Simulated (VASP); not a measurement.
SiS2: single point with PBEsol

The system is SiS2.

```
Si S
1.0
    -2.75003    2.75003    4.30420
     2.75003   -2.75003    4.30420
     2.75003    2.75003   -4.30420
Si S
2 4
Direct
  0.00000 0.00000 0.00000
  0.75000 0.25000 0.50000
  0.37500 0.35029 0.47529
  0.64971 0.12500 0.02471
  0.87500 0.89971 0.52471
  0.10029 0.62500 0.97529
```

- Program: VASP 6.6.1
- Task: single point
- Functional: PBEsol
- Potentials or basis: VASP PAW PBE potentials, release 64 (Si, S)
- Cutoff: 500 eV
- k mesh: 6 × 6 × 6
- Occupations: gaussian, width 0.02 eV
- Spin: no spin polarisation
- Dipole correction: no
- Further INCAR settings: ALGO = Normal; EDIFF = 1e-06; NBANDS = 25

```yaml
Pressure: -0.1 GPa
Largest_force: 0.012 eV/Å
Band_gap_on_the_k_mesh: 2.92 eV (least direct gap 3.02 eV)
```

Forces on the atoms (eV/Å):
```
Si   0.000  0.000  0.000
Si   0.000  0.000  0.000
S   -0.012  0.000  0.000
S    0.000  0.012  0.000
S    0.012  0.000  0.000
S    0.000 -0.012  0.000
```

Levels at points of the mesh, in eV from the valence-band top:
```
           k point  band 12  band 13  band 14  band 15  band 16  band 17  band 18  band 19  band 20  band 21
(0.00, 0.00, 0.00)    -1.54    -1.54    -0.48    -0.48    -0.10     2.92     4.02     4.12     5.65     5.65
(0.50, 0.00, 0.00)    -2.28    -1.06    -1.02    -0.33    -0.29     3.69     4.43     4.52     4.86     6.02
(0.50, 0.50, 0.00)    -1.90    -0.82    -0.82    -0.21    -0.21     3.70     3.70     4.46     4.46     5.28
(0.50, 0.50, 0.50)    -2.00    -1.87    -1.87    -0.24    -0.24     3.35     3.35     3.45     3.45     5.89
```

It took 2.4 min on 1 thread of AMD EPYC 7R13, with other jobs on the host, peak memory 0.25 GiB.

Caveat: the PAW data sets were made with another functional, which shifts forces and pressure a little. A k mesh can miss the band edges.
